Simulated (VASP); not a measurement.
# Lu (Im-3m) in VASP: settings compared, part 2 of 2

VASP 6.6.1.

## 3. Single point, PBE+D3(BJ) (26.27 Å³/atom)

This run uses another cell than the first one, of 26.27 Å³/atom.

Contents of INCAR:

```
PREC = Accurate
ENCUT = 600
EDIFF = 1E-6
ISMEAR = 0
SIGMA = 0.1
LREAL = F
LASPH = T
NELM = 120
ALGO = Normal
ISIF = 2
LWAVE = F
LCHARG = T
GGA = PE
IVDW = 12
LELF = T
LVHAR = T
NBANDS = 18
GGA_COMPAT = F
```

Contents of KPOINTS:

```
Automatic mesh
0
Gamma
  10 10 10
```

Contents of POSCAR:

```
Lu
1.0
   -1.8725895200      1.8725895200      1.8725895200
    1.8725895200     -1.8725895200      1.8725895200
    1.8725895200      1.8725895200     -1.8725895200
Lu
1
Direct
    0.0000000000      0.0000000000      0.0000000000
```

Potentials or basis: VASP PAW PBE potentials, release 64 (Lu).

Run with:

```console
cat potpaw_PBE.64/Lu/POTCAR > POTCAR
mpirun -np 1 vasp_std > vasp.out
```

It took 28 s on 1 thread of Intel Xeon Platinum 8259CL at 2.50GHz (Skylake/Cascade Lake), shared host; peak memory 0.19 GiB.

Results (log left out):

- Free energy: -4.7128 eV
- Pressure: 4.1 GPa
- Band gap on the k mesh: zero (an odd number of electrons rules out a gap without spin polarisation)
- Dispersion energy per atom: -0.393 eV

Levels at points of the mesh, in eV from the Fermi level:
```csv
k point,band 8,band 9,band 10,band 11,band 12,band 13,band 14,band 15,band 16,band 17
"(0.00, 0.00, 0.00)",-5.03,-4.91,-4.91,-4.91,-4.89,2.21,2.21,2.21,4.69,4.69
"(0.50, 0.00, 0.00)",-4.94,-4.92,-4.92,-4.90,-2.78,0.24,0.79,4.51,5.57,7.94
"(0.50, 0.50, 0.50)",-4.98,-4.90,-4.90,-4.90,-1.88,-1.88,6.44,6.44,6.44,7.14
```

Caveat: the cell stands under pressure; spin-orbit coupling is left out, which moves the levels of the heavy elements.

## 4. Single point, r2SCAN0

Contents of POSCAR:

```
Lu
1.0
   -1.9541071088      1.9541071088      1.9541071088
    1.9541071088     -1.9541071088      1.9541071088
    1.9541071088      1.9541071088     -1.9541071088
Lu
1
Direct
    0.0000000000      0.0000000000      0.0000000000
```

Contents of INCAR.step1:

```
  PREC = Accurate
  ENCUT = 520
  EDIFF = 1E-5
  ISMEAR = -1
  SIGMA = 0.15
  LREAL = False
  LASPH = True
  NELM = 100
  ALGO = Normal
  ISIF = 2
  LWAVE = True
  LCHARG = False
  NBANDS = 18
  GGA = PE
  KPAR = 2
```

Contents of INCAR.step2:

```
  PREC = Accurate
  ENCUT = 520
  EDIFF = 1E-7
  ISMEAR = -1
  SIGMA = 0.15
  LREAL = False
  LASPH = True
  NELM = 100
  ALGO = Normal
  ISIF = 2
  LWAVE = False
  LCHARG = False
  METAGGA = R2SCAN
  LHFCALC = True
  AEXX = 0.25
  LMIXTAU = True
  PRECFOCK = Normal
  NBANDS = 18
  ISTART = 1
  KPAR = 2
```

Contents of KPOINTS:

```
regular mesh
0
Gamma
  7 7 7
```

Potentials or basis: VASP PAW PBE potentials, release 64 (Lu).

Run with:

```console
cat potpaw_PBE.64/Lu/POTCAR > POTCAR
cp INCAR.step1 INCAR
mpirun -np 2 vasp_std > vasp.out
cp INCAR.step2 INCAR
mpirun -np 2 vasp_std > vasp.out
```

OUTCAR:

```text
PREC = Accurate
   ENCUT = 520
   EDIFF = 1E-7
   ISMEAR = -1
   LREAL = False
   LASPH = True
   NELM = 100
   ISIF = 2
   METAGGA = R2SCAN
   LHFCALC = True
   AEXX = 0.25
   PRECFOCK = Normal
   ISTART = 1

 ion  position               nearest neighbor table
   1  0.000  0.000  0.000-

  LATTYP: Found a body centered cubic cell.
 ALAT       =     3.9082142176

  Lattice vectors:

 A1 = (  -1.9541071088,   1.9541071088,   1.9541071088)
 A2 = (   1.9541071088,  -1.9541071088,   1.9541071088)
 A3 = (   1.9541071088,   1.9541071088,  -1.9541071088)

Analysis of symmetry for initial positions (statically):
=====================================================================
 Subroutine PRICEL returns:
 Original cell was already a primitive cell.

 Routine SETGRP: Setting up the symmetry group for a
 body centered cubic supercell.

 Subroutine GETGRP returns: Found 48 space group operations
 (whereof 48 operations were pure point group operations)
 out of a pool of 48 trial point group operations.

The static configuration has the point symmetry O_h .

Analysis of symmetry for dynamics (positions and initial velocities):
=====================================================================
 Subroutine PRICEL returns:
 Original cell was already a primitive cell.

 Routine SETGRP: Setting up the symmetry group for a
 body centered cubic supercell.

 Subroutine GETGRP returns: Found 48 space group operations
 (whereof 48 operations were pure point group operations)
 out of a pool of 48 trial point group operations.

The dynamic configuration has the point symmetry O_h .

 Subroutine INISYM returns: Found 48 space group operations
[... 107 lines left out ...]
   IALGO  =     38    algorithm
   IMIX   =      1    mixing-type and parameters
     AMIX     =   0.40;   BMIX     =  1.00
     AMIX_MAG =   1.60;   BMIX_MAG =  1.00
  volume/ion in A,a.u.               =      29.85       201.42
  Fermi-wavevector in a.u.,A,eV,Ry     =   1.543191  2.916209 32.401456  2.381440
  Thomas-Fermi vector in A             =   2.648889
   LORBIT       =      0    0 simple, 1 ext, 2 COOP (PROOUT), +10 PAW based schemes
   METAGGA = R2SCAN    functional components
   LHFCALC =     T    Hartree Fock is set to
   PRECFOCK=normal    Normal, Fast or Accurate (Low or Medium for compatibility)
   ENCUT4O =  -1.0   cutoff for four orbital integrals eV
   NKREDX  =     1    reduce k-point grid by
   NKREDY  =     1    reduce k-point grid by
   NKREDZ  =     1    reduce k-point grid by
   AEXX    =    0.2500 exact exchange contribution
   HFSCREEN=    0.0000 screening length (either q_TF or 0.3 A-1)
   HFSCREENC=   0.0000 screening length for correlation (either q_TF or 0.3 A-1)
   ENCUTFOCK=  -1.0 apply spherical cutoff to Coloumb kernel
   IVDW    =     0    specifies the selected vdW correction
   LEPSILON=     F    determine dielectric tensor
   LRPA    =     F    only Hartree local field effects (RPA)
 non-spin polarized calculation
  energy-cutoff  :      520.00
  volume of cell :       29.85
 maximum number of plane-waves:       812
 NGX is ok and might be reduce to    28

 number of electron      24.9999996 magnetization

 Free energy of the ion-electron system (eV)
  ---------------------------------------------------
  ext. energy  EPLUGINS =         0.00000000
  ---------------------------------------------------
  free energy    TOTEN  =       -30.93086022 eV

  energy without entropy =      -30.87258327  energy(sigma->0) =      -30.90172174

 E-fermi :   2.2149     XC(G=0):  -8.8610

 val. band max:        2.1188294923   @ k =   0.2857   0.1429   0.1429
 cond. band min:       2.2155653939   @ k =  -0.2857   0.4286   0.1429
 fundamental gap:      0.0967359015
 Fermi energy:         2.2149064079

 k-point     1 :       0.0000    0.0000    0.0000
  band No.  band energies     occupation
      1     -59.0950      2.00000
      2     -27.6657      2.00000
      3     -27.6657      2.00000
      4     -27.6657      2.00000
      5      -6.6079      2.00000
      6      -6.6079      2.00000
[... 397 lines left out ...]
      5      -6.6151      2.00000
      6      -6.5741      2.00000
[... 10 lines left out ...]
     17       9.8938      0.00000
     18      11.7067      0.00000

------------------------ aborting loop because EDIFF is reached ----------------------------------------

  FORCE on cell =-STRESS in cart. coord.  units (eV):
  Direction    XX          YY          ZZ          XY          YZ          ZX
  --------------------------------------------------------------------------------------
  -------------------------------------------------------------------------------------
  Total        0.5258240      0.5258240      0.5258240      0.0000000     -0.0000000     -0.0000000
  in kB       28.2257763     28.2257763     28.2257763      0.0000000     -0.0000000     -0.0000000
  external PRESSURE =      28.2257763 kB  Pullay stress =       0.0000000 kB

 VOLUME and BASIS-vectors are now :
 -----------------------------------------------------------------------------
  energy-cutoff  :      520.00
  volume of cell :       29.85
      direct lattice vectors                 reciprocal lattice vectors
    -1.954107109  1.954107109  1.954107109     0.000000000  0.255871338  0.255871338
     1.954107109 -1.954107109  1.954107109     0.255871338  0.000000000  0.255871338
     1.954107109  1.954107109 -1.954107109     0.255871338  0.255871338  0.000000000

 POSITION                                       TOTAL-FORCE (eV/Angst)
 -----------------------------------------------------------------------------------
      0.00000      0.00000      0.00000         0.000000     -0.000000      0.000000
 -----------------------------------------------------------------------------------
    total drift:                               -0.000000      0.000000     -0.000000

  FREE ENERGIE OF THE ION-ELECTRON SYSTEM (eV)
  ---------------------------------------------------
  free  energy   TOTEN  =       -30.9308602166 eV

  energy  without entropy=      -30.8725832701  energy(sigma->0) =      -30.90172174
```

OUTCAR.step1:

```text
PREC = Accurate
   ENCUT = 520
   EDIFF = 1E-5
   ISMEAR = -1
   LREAL = False
[... 629 lines left out ...]

 POSITION                                       TOTAL-FORCE (eV/Angst)
 -----------------------------------------------------------------------------------
      0.00000      0.00000      0.00000         0.000000      0.000000      0.000000
 -----------------------------------------------------------------------------------
    total drift:                               -0.000000     -0.000000     -0.000000

  FREE ENERGIE OF THE ION-ELECTRON SYSTEM (eV)
  ---------------------------------------------------
  free  energy   TOTEN  =        -4.4592323407 eV

  energy  without entropy=       -4.3120648085  energy(sigma->0) =       -4.38564857
```

It took 1.6 h on 2 MPI ranks of Intel Xeon Platinum 8375C at 2.90GHz (Ice Lake), shared host; peak memory 0.18 GiB.

Results:

```
Free energy            : -30.9309 eV
Pressure               : 2.8 GPa
Band gap on the k mesh : zero (an odd number of electrons rules out a gap without spin polarisation)
```

Caveat: the PAW data sets were made with another functional, which shifts forces and pressure a little; spin-orbit coupling is left out, which moves the levels of the heavy elements.

## 5. The runs side by side

```tsv
task	level	cell	k mesh	cutoff (eV)	smearing	grid for exact exchange (PRECFOCK)	share of exact exchange	gap on the mesh (eV)	pressure (GPa)
relaxation of cell and atoms	r2SCAN+rVV10	relaxed from a = 3.385 Å, angles 109.5°, 1 atom	10 × 10 × 10	600	fermi-dirac 0.05 eV	-	-	none	0.0
single point	PBE+D3(BJ)	a = 3.243 Å, angles 109.5°, 1 atom	10 × 10 × 10	600	gaussian 0.1 eV	-	-	none	4.1
single point	r2SCAN0	a = 3.385 Å, angles 109.5°, 1 atom	7 × 7 × 7	520	fermi-dirac 0.15 eV	Normal	0.25	none	2.8
```

Alike in all rows: potentials or basis VASP PAW PBE potentials, release 64 (Lu); no spin polarisation.

Caveats: spin-orbit coupling is left out, which moves the levels of the heavy elements; the PAW data sets were made with another functional, which shifts forces and pressure a little (at least some runs); the cell stands under pressure (at least some runs).

Absolute energies hang on the potentials; compare differences alone.

The gap in the log of VASP goes by the Fermi energy; the results here count the filled bands.